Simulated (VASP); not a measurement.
# Sr4TmSi (R-3m) in VASP: further runs, part 2 of 2

VASP 6.6.1. The steps go on from the part before.

## Step 5: Single point, PBE (46.06 Å³/atom)

This run uses another cell than the first one, of 46.06 Å³/atom.

Contents of INCAR:

```
  PREC = Accurate
  ENCUT = 500
  EDIFF = 1E-6
  ISMEAR = 0
  SIGMA = 0.1
  LREAL = F
  LASPH = T
  NELM = 200
  ALGO = Normal
  ISIF = 2
  LWAVE = F
  LCHARG = F
  GGA = PE
  NBANDS = 36
  GGA_COMPAT = F
  LMAXMIX = 6
```

Contents of KPOINTS:

```
Automatic mesh
0
Gamma
  6 6 6
```

Contents of POSCAR:

```
Sr4TmSi
1.0
    2.9855392494      1.7237018892      8.9496717740
   -2.9855392494      1.7237018892      8.9496717740
    0.0000000000     -3.4474037787      8.9496717739
Sr Tm Si
4 1 1
Direct
    0.7047311543      0.7047311543      0.7047311543
    0.2952688457      0.2952688457      0.2952688457
    0.8826508850      0.8826508850      0.8826508850
    0.1173491150      0.1173491150      0.1173491150
    0.5000000000      0.5000000000      0.5000000000
    0.0000000000      0.0000000000      0.0000000000
```

Potentials or basis: VASP PAW PBE potentials, release 64 (Sr_sv, Tm_3, Si), 4f in core.

Started as:

```console
$ cat potpaw_PBE.64/Sr_sv/POTCAR potpaw_PBE.64/Tm_3/POTCAR potpaw_PBE.64/Si/POTCAR > POTCAR
$ mpirun -np 1 vasp_std > vasp.out
```

OUTCAR:

```text
PREC = Accurate
   ENCUT = 500
   EDIFF = 1E-6
   ISMEAR = 0
   LREAL = F
   LASPH = T
   NELM = 200
   ISIF = 2
   GGA = PE

 ion  position               nearest neighbor table
   1  0.705  0.705  0.705-   6 3.60   6 3.60   6 3.60   2 4.01   2 4.01   2 4.01   4 4.05   4 4.05
                             4 4.05   3 4.78
   2  0.295  0.295  0.295-   6 3.60   6 3.60   6 3.60   1 4.01   1 4.01   1 4.01   3 4.05   3 4.05
                             3 4.05   4 4.78
   3  0.883  0.883  0.883-   6 3.15   5 3.69   5 3.69   5 3.69   2 4.05   2 4.05   2 4.05   4 4.35
                             4 4.35   4 4.35   1 4.78
   4  0.117  0.117  0.117-   6 3.15   5 3.69   5 3.69   5 3.69   1 4.05   1 4.05   1 4.05   3 4.35
                             3 4.35   3 4.35   2 4.78
   5  0.500  0.500  0.500-   4 3.69   3 3.69   4 3.69   4 3.69   3 3.69   3 3.69
   6  0.000  0.000  0.000-   3 3.15   4 3.15   1 3.60   2 3.60   1 3.60   1 3.60   2 3.60   2 3.60

  LATTYP: Found a trigonal (rhomboedric) cell.
 ALAT       =     9.5906839003
 COS(alpha) =     0.8061898976

  Lattice vectors:

 A1 = (   2.9855392494,   1.7237018892,   8.9496717740)
 A2 = (  -2.9855392494,   1.7237018892,   8.9496717740)
 A3 = (   0.0000000000,  -3.4474037787,   8.9496717739)

Analysis of symmetry for initial positions (statically):
=====================================================================
 Subroutine PRICEL returns:
 Original cell was already a primitive cell.

 Routine SETGRP: Setting up the symmetry group for a
 trigonal (rhombohedral) supercell.

 Subroutine GETGRP returns: Found 12 space group operations
 (whereof 12 operations were pure point group operations)
 out of a pool of 12 trial point group operations.

The static configuration has the point symmetry D_3d.

Analysis of symmetry for dynamics (positions and initial velocities):
=====================================================================
 Subroutine PRICEL returns:
 Original cell was already a primitive cell.

 Routine SETGRP: Setting up the symmetry group for a
[... 138 lines left out ...]
   LORBIT       =      0    0 simple, 1 ext, 2 COOP (PROOUT), +10 PAW based schemes
   GGA     = PE    functional components
   LHFCALC =     F    Hartree Fock is set to
   AEXX    =    0.0000 exact exchange contribution
   IVDW    =     0    specifies the selected vdW correction
   LEPSILON=     F    determine dielectric tensor
   LRPA    =     F    only Hartree local field effects (RPA)
 non-spin polarized calculation
 Gauss-broadening in eV      SIGMA  =   0.10
  energy-cutoff  :      500.00
  volume of cell :      276.34
 maximum number of plane-waves:      7052
 NGX is ok and might be reduce to    70

 number of electron      53.0000000 magnetization

 Free energy of the ion-electron system (eV)
  ---------------------------------------------------
  ext. energy  EPLUGINS =         0.00000000
  ---------------------------------------------------
  free energy    TOTEN  =       -15.31928321 eV

  energy without entropy =      -15.27352000  energy(sigma->0) =      -15.29640160

 E-fermi :   1.7250     XC(G=0):  -7.7363

 val. band max:        1.7241096375   @ k =   0.1667   0.1667   0.1667
 cond. band min:       1.7267029834   @ k =  -0.3333   0.3333   0.1667
 fundamental gap:      0.0025933460
 Fermi energy:         1.7249713707

 k-point     1 :       0.0000    0.0000    0.0000
  band No.  band energies     occupation
      1     -34.8106      2.00000
      2     -34.7949      2.00000
      3     -34.1526      2.00000
      4     -34.1468      2.00000
      5     -25.3404      2.00000
      6     -25.2474      2.00000
[... 925 lines left out ...]
     35       3.8314      0.00000
     36       4.0254      0.00000

 [... further k-points ...]

------------------------ aborting loop because EDIFF is reached ----------------------------------------

  FORCE on cell =-STRESS in cart. coord.  units (eV):
  Direction    XX          YY          ZZ          XY          YZ          ZX
  --------------------------------------------------------------------------------------
  -------------------------------------------------------------------------------------
  Total       -2.5981910     -2.5981910     -2.6552264      0.0000000     -0.0000000      0.0000000
  in kB      -15.0639325    -15.0639325    -15.3946150      0.0000000     -0.0000000      0.0000000
  external PRESSURE =     -15.1741600 kB  Pullay stress =       0.0000000 kB

 VOLUME and BASIS-vectors are now :
 -----------------------------------------------------------------------------
  energy-cutoff  :      500.00
  volume of cell :      276.34
      direct lattice vectors                 reciprocal lattice vectors
     2.985539249  1.723701889  8.949671774     0.167473933  0.096691120  0.037245314
    -2.985539249  1.723701889  8.949671774    -0.167473933  0.096691120  0.037245314
     0.000000000 -3.447403779  8.949671774     0.000000000 -0.193382241  0.037245314

 POSITION                                       TOTAL-FORCE (eV/Angst)
 -----------------------------------------------------------------------------------
      0.00000     -0.00000     18.92134        -0.000000     -0.000000      0.001699
      0.00000     -0.00000      7.92768        -0.000000      0.000000     -0.001699
      0.00000     -0.00000     23.69831        -0.000000      0.000000     -0.002796
      0.00000     -0.00000      3.15071        -0.000000     -0.000000      0.002796
      0.00000     -0.00000     13.42451         0.000000     -0.000000      0.000000
      0.00000      0.00000      0.00000        -0.000000     -0.000000      0.000000
 -----------------------------------------------------------------------------------
    total drift:                                0.000000     -0.000000      0.000000

  FREE ENERGIE OF THE ION-ELECTRON SYSTEM (eV)
  ---------------------------------------------------
  free  energy   TOTEN  =       -15.3192832085 eV

  energy  without entropy=      -15.2735199998  energy(sigma->0) =      -15.29640160
```

Wall time 11 min (1 thread of Intel Xeon Platinum 8259CL at 2.50GHz (Skylake/Cascade Lake), shared host); peak memory 0.83 GiB.

Results:

* Free energy: -15.3193 eV
* Pressure: -1.5 GPa
* Band gap on the k mesh: zero (an odd number of electrons rules out a gap without spin polarisation)

Forces on the atoms (eV/Å):
```
Sr   0.000  0.000  0.002
Sr   0.000  0.000 -0.002
Sr   0.000  0.000 -0.003
Sr   0.000  0.000  0.003
Tm   0.000  0.000  0.000
Si   0.000  0.000  0.000
```

Levels at points of the mesh, in eV from the Fermi level:
```
           k point  band 24  band 25  band 26  band 27  band 28  band 29
(0.00, 0.00, 0.00)    -1.04    -0.19    -0.04    -0.02    -0.02     0.57
(0.50, 0.00, 0.00)    -0.96    -0.84    -0.48    -0.19     0.27     0.67
(0.50, 0.50, 0.00)    -0.83    -0.77    -0.25    -0.22     0.30     0.51
(0.50, 0.50, 0.50)    -1.08    -0.98     0.05     0.05     0.59     0.63
```

Caveat: spin-orbit coupling is left out, which moves the levels of the heavy elements; the 4f electrons are frozen in the core, so they carry no moment and show no levels.

## Step 6: Relaxation of cell and atoms, PBE

This run uses another cell than the first one, of 41.90 Å³/atom.

Contents of INCAR:

```
SYSTEM = Sr4TmSi
PREC = Accurate ; ENCUT = 500
EDIFF = 1E-7 ; ISMEAR = 0
SIGMA = 0.1 ; LREAL = .False.
LASPH = .True. ; NELM = 200
ALGO = Normal ; ISIF = 3
LWAVE = .False. ; LCHARG = .False.
GGA = PE ; IBRION = 2
NSW = 90 ; EDIFFG = -0.04
GGA_COMPAT = .False. ; NELMIN = 4
LMAXMIX = 6
```

Contents of KPOINTS:

```
Automatic mesh
0
Gamma
  6 6 6
  0 0 0
```

Contents of POSCAR:

```
Sr4TmSi
1.0
    2.9337046276      1.6937751564      8.4321067715
   -2.9337046276      1.6937751564      8.4321067715
    0.0000000000     -3.3875503129      8.4321067715
Sr Tm Si
4 1 1
Direct
    0.7050216417      0.7050216417      0.7050216417
    0.2949783583      0.2949783583      0.2949783583
    0.8787130534      0.8787130534      0.8787130534
    0.1212869466      0.1212869466      0.1212869466
    0.5000000000      0.5000000000      0.5000000000
    0.0000000000      0.0000000000      0.0000000000
```

Potentials or basis: VASP PAW PBE potentials, release 64 (Sr_sv, Tm_3, Si), 4f in core.

Started as:

```console
$ cat potpaw_PBE.64/Sr_sv/POTCAR potpaw_PBE.64/Tm_3/POTCAR potpaw_PBE.64/Si/POTCAR > POTCAR
$ mpirun -np 1 vasp_std > vasp.out
```

Run time: 39 min. Hardware: 1 thread of Intel Xeon 6975P-C (Granite Rapids), shared host; peak memory 0.9 GiB.

The run converged. Its results:

- Free energy: -15.4415 eV
- Relaxed volume: 41.89 Å³/atom
- Relaxed cell: a = 9.311 Å, b = 9.311 Å, c = 9.311 Å, α = 36.16°, β = 36.16°, γ = 36.16°
- Space group after relaxing (to 0.1 Å): R-3m (No. 166)
- Energy gained by relaxing: 3.5 meV/atom
- Ionic steps: 9
- Pressure after relaxing: 0.0 GPa
- Largest force after relaxing: 0.020 eV/Å
- Band gap on the k mesh: zero (an odd number of electrons rules out a gap without spin polarisation)

Forces in eV/Å, atoms in the order of the input:
```
Sr   0.000  0.000  0.013
Sr   0.000  0.000 -0.013
Sr   0.000  0.000  0.020
Sr   0.000  0.000 -0.020
Tm   0.000  0.000  0.000
Si   0.000  0.000  0.000
```

Step by step:
```csv
step,energy change (eV),largest force (eV/Å),pressure (GPa),volume (Å³)
1,0.0000,0.1318,0.05,251.40
2,-0.0043,0.1330,0.00,251.87
3,-0.0124,0.1360,-0.12,253.25
4,-0.0105,0.1399,-0.34,255.89
5,-0.0144,0.1359,-0.21,254.34
6,-0.0181,0.0991,-0.10,252.92
7,-0.0202,0.0462,0.06,250.94
8,-0.0202,0.0427,0.07,250.80
9,-0.0208,0.0198,0.03,251.35
```

Final structure:
```cif
data_structure
_symmetry_space_group_name_H-M 'P 1'
_symmetry_Int_Tables_number 1
_cell_length_a 9.3106
_cell_length_b 9.3106
_cell_length_c 9.3106
_cell_angle_alpha 36.156
_cell_angle_beta 36.156
_cell_angle_gamma 36.156
_cell_volume 251.35
loop_
_atom_site_label
_atom_site_type_symbol
_atom_site_fract_x
_atom_site_fract_y
_atom_site_fract_z
_atom_site_occupancy
Sr1 Sr 0.70493 0.70493 0.70493 1
Sr2 Sr 0.29507 0.29507 0.29507 1
Sr3 Sr 0.88171 0.88171 0.88171 1
Sr4 Sr 0.11829 0.11829 0.11829 1
Tm1 Tm 0.50000 0.50000 0.50000 1
Si1 Si 0.00000 0.00000 0.00000 1
```

Levels at points of the mesh, in eV from the Fermi level:
```
           k point  band 24  band 25  band 26  band 27  band 28  band 29  band 30  band 31
(0.00, 0.00, 0.00)    -1.12    -0.23    -0.08    -0.08     0.10     0.66     0.66     0.76
(0.50, 0.00, 0.00)    -0.94    -0.84    -0.53    -0.18     0.30     0.69     0.81     0.87
(0.50, 0.50, 0.00)    -0.83    -0.83    -0.23    -0.18     0.31     0.52     0.73     0.73
(0.50, 0.50, 0.50)    -1.18    -0.99     0.03     0.03     0.67     0.71     0.71     0.82
```

Caveat: spin-orbit coupling is left out, which moves the levels of the heavy elements; the 4f electrons are frozen in the core, so they carry no moment and show no levels.

## Step 7: Overview

| task | cell | gap on the mesh (eV) | pressure (GPa) | largest force (eV/Å) |
| --- | --- | --- | --- | --- |
| single point | a = 9.190 Å, angles 37.1°, 6 atoms, atomic positions A | none | -0.1 | 0.02 |
| single point | a = 9.401 Å, angles 36.2°, 6 atoms, atomic positions B | none | -0.5 | - |
| single point | a = 9.488 Å, angles 36.2°, 6 atoms, atomic positions C | none | -1.0 | 0.01 |
| single point | a = 9.591 Å, angles 36.3°, 6 atoms, atomic positions D | none | -1.5 | - |
| relaxation of cell and atoms | relaxed from a = 9.087 Å, angles 37.7°, 6 atoms, atomic positions E | none | 0.0 | 0.02 |

Alike in all rows: level PBE; potentials or basis VASP PAW PBE potentials, release 64 (Sr_sv, Tm_3, Si), 4f in core; no spin polarisation; k mesh 6 × 6 × 6; cutoff (eV) 500; smearing gaussian 0.1 eV.

Caveats: spin-orbit coupling is left out, which moves the levels of the heavy elements; the 4f electrons are frozen in the core, so they carry no moment and show no levels.

Total energies depend on the potentials used, so only differences within one code and one set of settings carry meaning.

The gap in the log of VASP goes by the Fermi energy; the results here count the filled bands.